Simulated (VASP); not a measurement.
Here is a VASP 6.6.1 calculation.

Contents of POSCAR:

```
BP
1.0
    0.0000000000      2.2690000000      2.2690000000
    2.2690000000      0.0000000000      2.2690000000
    2.2690000000      2.2690000000      0.0000000000
B P
1 1
Direct
    0.0000000000      0.0000000000      0.0000000000
    0.7500000000      0.7500000000      0.7500000000
```

INCAR.step1

```
SYSTEM = BP
PREC     = Accurate       ! precision mode
ENCUT    = 550            ! plane-wave cutoff, eV
ISMEAR   = 0              ! smearing method
SIGMA    = 0.01           ! smearing width, eV
LREAL    = .FALSE.        ! projectors in reciprocal space
LASPH    = .TRUE.         ! aspherical terms in the spheres
NELM     = 120            ! most SCF steps
NBANDS   = 11             ! bands
GGA      = PE             ! functional
ALGO     = Normal         ! electronic algorithm
EDIFF    = 1E-5           ! SCF threshold, eV
LWAVE    = .TRUE.         ! write WAVECAR
LCHARG   = .FALSE.        ! write CHGCAR
GGA_COMPAT= .FALSE.
```

The input INCAR.step2:

```
SYSTEM = BP
PREC     = Accurate       ! precision mode
ENCUT    = 550            ! plane-wave cutoff, eV
EDIFF    = 1E-6           ! SCF threshold, eV
ISMEAR   = 0              ! smearing method
SIGMA    = 0.01           ! smearing width, eV
LREAL    = .FALSE.        ! projectors in reciprocal space
LASPH    = .TRUE.         ! aspherical terms in the spheres
NELM     = 120            ! most SCF steps
ALGO     = Normal         ! electronic algorithm
ISIF     = 2              ! what is computed and relaxed
LWAVE    = .FALSE.        ! write WAVECAR
LCHARG   = .FALSE.        ! write CHGCAR
METAGGA  = R2SCAN         ! meta-GGA
LMIXTAU  = .TRUE.       
NBANDS   = 11             ! bands
ISTART   = 1            
GGA_COMPAT= .FALSE.
```

Contents of KPOINTS:

```
regular mesh
0
G
  8 8 8
  0 0 0
```

Potentials or basis: VASP PAW PBE potentials, release 64 (B, P).

Launch:

```sh
$ cat potpaw_PBE.64/B/POTCAR potpaw_PBE.64/P/POTCAR > POTCAR
$ cp INCAR.step1 INCAR
$ mpirun -np 1 vasp_std > vasp.out
$ cp INCAR.step2 INCAR
$ mpirun -np 1 vasp_std > vasp.out
```

Problem. Predict the band gap on the k mesh.

Solution. 1.48 eV (least direct gap 3.64 eV).

Problem. Estimate the pressure.

Solution. -0.7 GPa.

Caveat: the PAW data sets were made with another functional, which shifts forces and pressure a little. A k mesh can miss the band edges.

The r2SCAN single point behind this (2 atoms in its input) took 59 s of wall time on one MPI rank of Intel Xeon Platinum 8259CL (Skylake/Cascade Lake). The host was shared, so the time is rough.
